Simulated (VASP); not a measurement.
**Cr: relaxation of cell and atoms with PBE**

The system is Cr.

```
Cr
1.0
     0.00000    1.81349    1.81349
     1.81349    0.00000    1.81349
     1.81349    1.81349    0.00000
Cr
1
Direct
  0.00000 0.00000 0.00000
```

```
Program                : VASP 6.6.1
Task                   : relaxation of cell and atoms
Functional             : PBE
Potentials or basis    : VASP PAW PBE potentials, release 64 (Cr_pv)
Cutoff                 : 600 eV
k mesh                 : 26 × 26 × 26
Occupations            : gaussian, width 0.1 eV
Spin                   : no spin polarisation
Dipole correction      : no
Further INCAR settings : ALGO = Normal; EDIFF = 1e-06; IBRION = 2; EDIFFG = -0.01; NSW = 100; ISIF = 3
```

```
Relaxed volume                         : 11.85 Å³/atom
Relaxed cell                           : a = 2.559 Å, b = 2.559 Å, c = 2.559 Å, α = 60.00°, β = 60.00°, γ = 60.00°
Space group after relaxing (to 0.05 Å) : Fm-3m (No. 225)
Energy gained by relaxing              : 0.3 meV/atom
Ionic steps                            : 3
Pressure after relaxing                : 0.1 GPa
Band gap on the k mesh                 : zero (band 6 reaches 12.87 eV, above the bottom of band 7 at 9.93 eV)
```

Step by step:
| step | energy change (eV) | largest force (eV/Å) | pressure (GPa) | volume (Å³) |
| --- | --- | --- | --- | --- |
| 1 | 0.0000 | 0.0000 | -1.45 | 11.93 |
| 2 | 0.0005 | 0.0000 | 2.31 | 11.74 |
| 3 | -0.0003 | 0.0000 | 0.08 | 11.85 |

Final structure:
```
CELL_PARAMETERS angstrom
0.00000 1.80977 1.80977
1.80977 0.00000 1.80977
1.80977 1.80977 0.00000
ATOMIC_POSITIONS crystal
Cr 0.00000 0.00000 0.00000
```

Levels at points of the mesh, in eV from the Fermi level:
| k point | band 3 | band 4 | band 5 | band 6 | band 7 | band 8 | band 9 | band 10 |
| --- | --- | --- | --- | --- | --- | --- | --- | --- |
| (0.00, 0.00, 0.00) | -42.36 | -7.50 | -0.42 | -0.42 | -0.42 | 1.34 | 1.34 | 7.53 |
| (0.50, 0.00, 0.00) | -42.47 | -3.90 | -0.54 | -0.54 | 0.84 | 2.54 | 2.54 | 7.52 |
| (0.50, 0.50, 0.00) | -42.66 | -4.11 | -3.27 | 2.51 | 2.85 | 2.85 | 3.72 | 7.53 |

It took 82 s on 1 thread of Intel(R) Xeon(R) Platinum 8488C (Sapphire Rapids), with other jobs on the host, peak memory 0.2 GiB.

Caveat: the run has no spin polarisation. Spin polarisation is off, so any magnetic state and its effect on volume and gap are missing.
